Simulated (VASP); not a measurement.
# PrBe3Si (C2/m) in VASP: single point with PBE

Aim: the single point of PrBe3Si with PBE.

Everything below comes from runs of VASP 6.6.1. Logs are shortened: lines on timing, memory, paths and dates and some standing lists are left out, and cuts for length are marked.

### 1 The cell of the first run

Symmetry: C2/m, No. 12, monoclinic system. Conventional cell: a = 5.744 Å, b = 6.277 Å, c = 5.381 Å, α = 90.00°, β = 122.18°, γ = 90.00°. Within 3.6 Å of Pr (site symmetry 2/m) lie 10 Be at 2.69 to 3.40 Å and 4 Si at 2.87 to 3.14 Å. Be (site symmetry 2) has 2 Be at 2.07 to 2.14 Å within 2.7 Å. Be (site symmetry 2/m) has 2 Be at 2.07 Å and 2 Si at 2.69 Å and 2 Pr at 2.69 Å within 2.7 Å. Si (site symmetry 2/m) has 10 Be at 2.69 to 3.39 Å and 4 Pr at 2.87 to 3.14 Å within 3.5 Å.

### 2 Single point, PBE

The input, INCAR:

```
SYSTEM = PrBe3Si
PREC     = Accurate       ! precision mode
ENCUT    = 600            ! plane-wave cutoff, eV
EDIFF    = 1E-6           ! SCF threshold, eV
ISMEAR   = 0              ! smearing method
SIGMA    = 0.2            ! smearing width, eV
LREAL    = .False.        ! projectors in reciprocal space
LASPH    = .True.         ! aspherical terms in the spheres
NELM     = 200            ! most SCF steps
ALGO     = Normal         ! electronic algorithm
ISIF     = 2              ! what is computed and relaxed
LWAVE    = .False.        ! write WAVECAR
LCHARG   = .False.        ! write CHGCAR
GGA      = PE             ! functional
NBANDS   = 20             ! bands
GGA_COMPAT= .False.      
LMAXMIX  = 6              ! l up to which the mixer works
```

The input, KPOINTS:

```
Automatic mesh
0
Gamma
  5 5 3
  0 0 0
```

The input, POSCAR:

```
PrBe3Si
1.0
    2.8245031822     -3.1383542939     -0.5212564304
    2.8245031822      3.1383542939     -0.5212564304
   -1.9915069120      0.0000000000      4.9986163352
Pr Be Si
1 3 1
Direct
    0.5000000000      0.5000000000      0.0000000000
    0.6706457895      0.3293542105      0.5000000000
    0.3293542105      0.6706457895      0.5000000000
    0.0000000000      0.0000000000      0.5000000000
    0.0000000000      0.0000000000      0.0000000000
```

Potentials or basis: VASP PAW PBE potentials, release 64 (Pr, Be, Si).

Command:

```console
$ cat potpaw_PBE.64/Pr/POTCAR potpaw_PBE.64/Be/POTCAR potpaw_PBE.64/Si/POTCAR > POTCAR
$ mpirun -np 1 vasp_std > vasp.out
```

OUTCAR:

```text
SYSTEM = PrBe3Si
   PREC = Accurate
   ENCUT = 600
   EDIFF = 1E-6
   ISMEAR = 0
   LREAL = .False.
   LASPH = .True.
   NELM = 200
   ISIF = 2
   GGA = PE

 ion  position               nearest neighbor table
   1  0.500  0.500  0.000-   4 2.69   4 2.69   5 2.87   5 2.87   2 2.90   3 2.90   2 2.90   3 2.90
                             5 3.14   5 3.14
   2  0.671  0.329  0.500-   4 2.07   3 2.14   1 2.90   1 2.90
   3  0.329  0.671  0.500-   4 2.07   2 2.14   1 2.90   1 2.90
   4  0.000  0.000  0.500-   2 2.07   3 2.07   5 2.69   5 2.69   1 2.69   1 2.69
   5  0.000  0.000  0.000-   4 2.69   4 2.69   1 2.87   1 2.87   1 3.14   1 3.14

  LATTYP: Found a base centered monoclinic cell.
 ALAT       =     5.7443977900
 B/A-ratio  =     1.0926660752
 C/A-ratio  =     0.9366919039
 COS(beta)  =    -0.5325674002

  Lattice vectors:

 A1 = (   2.8245031822,  -3.1383542939,  -0.5212564304)
 A2 = (   2.8245031822,   3.1383542939,  -0.5212564304)
 A3 = (  -1.9915069120,   0.0000000000,   4.9986163352)

Analysis of symmetry for initial positions (statically):
=====================================================================
 Subroutine PRICEL returns:
 Original cell was already a primitive cell.

 Routine SETGRP: Setting up the symmetry group for a
 base centered monoclinic supercell.

 Subroutine GETGRP returns: Found  4 space group operations
 (whereof  4 operations were pure point group operations)
 out of a pool of  4 trial point group operations.

The static configuration has the point symmetry C_2h.

Analysis of symmetry for dynamics (positions and initial velocities):
=====================================================================
 Subroutine PRICEL returns:
 Original cell was already a primitive cell.

 Routine SETGRP: Setting up the symmetry group for a
 base centered monoclinic supercell.

 Subroutine GETGRP returns: Found  4 space group operations
 (whereof  4 operations were pure point group operations)
 out of a pool of  4 trial point group operations.

The dynamic configuration has the point symmetry C_2h.

 Subroutine INISYM returns: Found  4 space group operations
 (whereof  4 operations are pure point group operations),
 and found     1 'primitive' translations

----------------------------------------------------------------------------------------

                                     Primitive cell

  volume of cell :      82.1026

  direct lattice vectors                    reciprocal lattice vectors
     2.824503182 -3.138354294 -0.521256430     0.191070981 -0.159319170  0.076124902
     2.824503182  3.138354294 -0.521256430     0.191070981  0.159319170  0.076124902
    -1.991506912  0.000000000  4.998616335     0.039849819  0.000000000  0.215931993

  length of vectors
     4.254267759  4.254267759  5.380730903     0.260164791  0.260164791  0.219578309

  position of ions in fractional coordinates (direct lattice)
     0.500000000  0.500000000  1.000000000
     0.670645789  0.329354210  0.500000000
     0.329354210  0.670645789  0.500000000
     0.000000000  0.000000000  0.500000000
     0.000000000  0.000000000  0.000000000

  ion indices of the primitive-cell ions
   primitive index   ion index
                 1           1
                 2           2
                 3           3
                 4           4
                 5           5

----------------------------------------------------------------------------------------

 KPOINTS: Automatic mesh

Automatic generation of k-mesh.
 Grid dimensions read from file:
 generate k-points for:    5    5    3

 Generating k-lattice:

  Cartesian coordinates                     Fractional coordinates (reciprocal lattice)
     0.038214196 -0.031863834  0.015224980     0.200000000 -0.000000000  0.000000000
     0.038214196  0.031863834  0.015224980    -0.000000000  0.200000000  0.000000000
     0.013283273  0.000000000  0.071977331     0.000000000  0.000000000  0.333333333

  Length of vectors
     0.052032958  0.052032958  0.073192770

  Shift w.r.t. Gamma in fractional coordinates (k-lattice)
     0.000000000  0.000000000  0.000000000

 Subroutine IBZKPT returns following result:
 ===========================================

 Found     24 irreducible k-points:

 Following reciprocal coordinates:
            Coordinates               Weight
  0.000000  0.000000  0.000000      1.000000
  0.200000  0.000000  0.000000      4.000000
  0.400000  0.000000  0.000000      4.000000
  0.200000  0.200000  0.000000      2.000000
  0.400000  0.200000  0.000000      4.000000
 -0.400000  0.200000  0.000000      4.000000
[... 16 lines left out ...]
 -0.200000 -0.400000  0.333333      4.000000
 -0.200000 -0.200000  0.333333      2.000000
   k-points           NKPTS =     24   k-points in BZ     NKDIM =     24   number of bands    NBANDS=     20
   number of dos      NEDOS =    301   number of ions     NIONS =      5
   total plane-waves  NPLWV =  62208
   dimension x,y,z NGX =    36 NGY =   36 NGZ =   48
   dimension x,y,z NGXF=    72 NGYF=   72 NGZF=   96
   ions per type =               1   3   1
   NGX,Y,Z   is equivalent  to a cutoff of  14.07, 14.07, 14.83 a.u.
   NGXF,Y,Z  is equivalent  to a cutoff of  28.14, 28.14, 29.66 a.u.
 SYSTEM =  PrBe3Si
   PREC   = accura    normal or accurate (medium, high low for compatibility)
   ISTART =      0    job   : 0-new  1-cont  2-samecut
   ICHARG =      2    charge: 1-file 2-atom 10-const
   ISPIN  =      1    spin polarized calculation?
   LNONCOLLINEAR =      F non collinear calculations
   LSORBIT =      F    spin-orbit coupling
   LASPH  =      T    aspherical Exc in radial PAW
   ENCUT  =  600.0 eV  44.10 Ry    6.64 a.u.   8.50  8.50 10.75*2*pi/ulx,y,z
   NELM   =    200;   NELMIN=  2; NELMDL= -5     # of ELM steps
   EDIFF  = 0.1E-05   stopping-criterion for ELM
   LREAL  =      F    real-space projection
   EDIFFG = 0.1E-04   stopping-criterion for IOM
   NSW    =      0    number of steps for IOM
   IBRION =     -1    ionic relax: 0-MD 1-quasi-New 2-CG
   NFREE  =      0    steps in history (QN), initial steepest desc. (CG)
   ISIF   =      2    stress and relaxation
   ISYM   =      2    0-nonsym 1-usesym 2-fastsym
   POTIM  = 0.5000    time-step for ionic-motion
   TEBEG  =    0.0;   TEEND  =   0.0 temperature during run
   PSTRESS=    0.0 pullay stress
   NELECT =      23.0000    total number of electrons
   NUPDOWN=      -1.0000    fix difference up-down
   EMIN   =  10.00;   EMAX   =-10.00  energy-range for DOS
   EFERMI =   0.00;   METHOD = LEGACY
   ISMEAR =     0;   SIGMA  =   0.20  broadening in eV -4-tet -1-fermi 0-gaus
   EFERMI_NEDOS =   21; number of points for ismear=-14 and -15
   IALGO  =     38    algorithm
   IMIX   =      4    mixing-type and parameters
     AMIX     =   0.40;   BMIX     =  1.00
     AMIX_MAG =   1.60;   BMIX_MAG =  1.00
  volume/ion in A,a.u.               =      16.42       110.81
  Fermi-wavevector in a.u.,A,eV,Ry     =   1.071187  2.024249 15.611876  1.147441
  Thomas-Fermi vector in A             =   2.206919
   LORBIT       =      0    0 simple, 1 ext, 2 COOP (PROOUT), +10 PAW based schemes
   GGA     = PE    functional components
   LHFCALC =     F    Hartree Fock is set to
   AEXX    =    0.0000 exact exchange contribution
   IVDW    =     0    specifies the selected vdW correction
   LEPSILON=     F    determine dielectric tensor
   LRPA    =     F    only Hartree local field effects (RPA)
 non-spin polarized calculation
 Gauss-broadening in eV      SIGMA  =   0.20
  energy-cutoff  :      600.00
  volume of cell :       82.10
 maximum number of plane-waves:      2766
 NGX is ok and might be reduce to    36
   NGX = 17   NGY = 17   NGZ = 21

 number of electron      23.0000000 magnetization

 Free energy of the ion-electron system (eV)
  ---------------------------------------------------
  ext. energy  EPLUGINS =         0.00000000
  ---------------------------------------------------
  free energy    TOTEN  =       -19.76643508 eV

  energy without entropy =      -19.49936336  energy(sigma->0) =      -19.63289922

 E-fermi :   5.3627     XC(G=0): -10.0415

 val. band max:        5.3404204104   @ k =  -0.2000  -0.0000   0.3333
 cond. band min:       5.3719207637   @ k =  -0.4000  -0.4000   0.3333
 fundamental gap:      0.0315003533
 Fermi energy:         5.3626880026

 k-point     1 :       0.0000    0.0000    0.0000
  band No.  band energies     occupation
      1     -29.9770      2.00000
      2     -12.1289      2.00000
      3     -12.0367      2.00000
      4     -11.9214      2.00000
      5      -3.1768      2.00000
      6       1.8104      2.00000
[... 12 lines left out ...]
     19       6.8133      0.00000
     20       7.1143      0.00000

 k-point     2 :       0.2000    0.0000    0.0000
  band No.  band energies     occupation
      1     -29.9736      2.00000
      2     -12.1314      2.00000
      3     -12.0945      2.00000
      4     -11.9442      2.00000
      5      -2.7386      2.00000
      6       1.3150      2.00000
[... 12 lines left out ...]
     19       6.5877      0.00000
     20       6.9765      0.00000

 k-point     3 :       0.4000    0.0000    0.0000
  band No.  band energies     occupation
      1     -29.9679      2.00000
      2     -12.2395      2.00000
      3     -12.1140      2.00000
      4     -11.9438      2.00000
      5      -1.7034      2.00000
      6       0.2797      2.00000
[... 12 lines left out ...]
     19       6.9954      0.00000
     20       7.9555      0.00000

 k-point     4 :       0.2000    0.2000    0.0000
  band No.  band energies     occupation
      1     -29.9700      2.00000
      2     -12.1492      2.00000
      3     -12.1081      2.00000
      4     -11.9971      2.00000
      5      -2.1468      2.00000
      6       0.6805      2.00000
[... 429 lines left out ...]
 k-point    23 :      -0.2000   -0.4000    0.3333
  band No.  band energies     occupation
      1     -29.9645      2.00000
      2     -12.2261      2.00000
      3     -12.1091      2.00000
      4     -12.0193      2.00000
      5      -1.7294      2.00000
      6       1.0221      2.00000
[... 12 lines left out ...]
     19       7.7632      0.00000
     20       8.2587      0.00000

 k-point    24 :      -0.2000   -0.2000    0.3333
  band No.  band energies     occupation
      1     -29.9699      2.00000
      2     -12.1390      2.00000
      3     -12.1232      2.00000
      4     -11.9978      2.00000
      5      -2.2687      2.00000
      6       1.0274      2.00000
[... 12 lines left out ...]
     19       7.7193      0.00000
     20       7.8756      0.00000

------------------------ aborting loop because EDIFF is reached ----------------------------------------

  FORCE on cell =-STRESS in cart. coord.  units (eV):
  Direction    XX          YY          ZZ          XY          YZ          ZX
  --------------------------------------------------------------------------------------
  -------------------------------------------------------------------------------------
  Total       -2.2091097     -2.6515286     -1.7109348      0.0000000      0.0000000     -0.8401679
  in kB      -43.1092855    -51.7427917    -33.3877393      0.0000000      0.0000000    -16.3953089
  external PRESSURE =     -42.7466055 kB  Pullay stress =       0.0000000 kB

 VOLUME and BASIS-vectors are now :
 -----------------------------------------------------------------------------
  energy-cutoff  :      600.00
  volume of cell :       82.10
      direct lattice vectors                 reciprocal lattice vectors
     2.824503182 -3.138354294 -0.521256430     0.191070981 -0.159319170  0.076124902
     2.824503182  3.138354294 -0.521256430     0.191070981  0.159319170  0.076124902
    -1.991506912  0.000000000  4.998616335     0.039849819  0.000000000  0.215931993

 POSITION                                       TOTAL-FORCE (eV/Angst)
 -----------------------------------------------------------------------------------
      2.82450      0.00000     -0.52126         0.000000      0.000000     -0.000000
      1.82875     -1.07109      1.97805        -0.000000      0.014947      0.000000
      1.82875      1.07109      1.97805         0.000000     -0.014947     -0.000000
     -0.99575      0.00000      2.49931         0.000000      0.000000     -0.000000
      0.00000      0.00000      0.00000         0.000000      0.000000     -0.000000
 -----------------------------------------------------------------------------------
    total drift:                                0.000000      0.000000     -0.000000

  FREE ENERGIE OF THE ION-ELECTRON SYSTEM (eV)
  ---------------------------------------------------
  free  energy   TOTEN  =       -19.7664350771 eV

  energy  without entropy=      -19.4993633612  energy(sigma->0) =      -19.63289922
```

It took 3 min on 1 thread of Intel Xeon 8259CL, shared host; peak memory 0.27 GiB.

What came out:

| Property | Result |
| --- | --- |
| Free energy | -19.7664 eV |
| Pressure | -4.3 GPa |
| Largest force | 0.015 eV/Å |

Forces in eV/Å, atoms in the order of the input:
```
Pr   0.000  0.000  0.000
Be   0.000  0.015  0.000
Be   0.000 -0.015  0.000
Be   0.000  0.000  0.000
Si   0.000  0.000  0.000
```

Stress tensor (GPa, compression positive):
```
-4.31  0.00 -1.64
 0.00 -5.17  0.00
-1.64  0.00 -3.34
```

Caveat: the k points lie up to 0.46 Å⁻¹ apart; spin-orbit coupling is left out, which moves the levels of the heavy elements; without U or exact exchange the f levels are misplaced, which can close gaps and shift moments and volumes. Spin polarisation is off, so any magnetic state and its effect on volume and gap are missing.
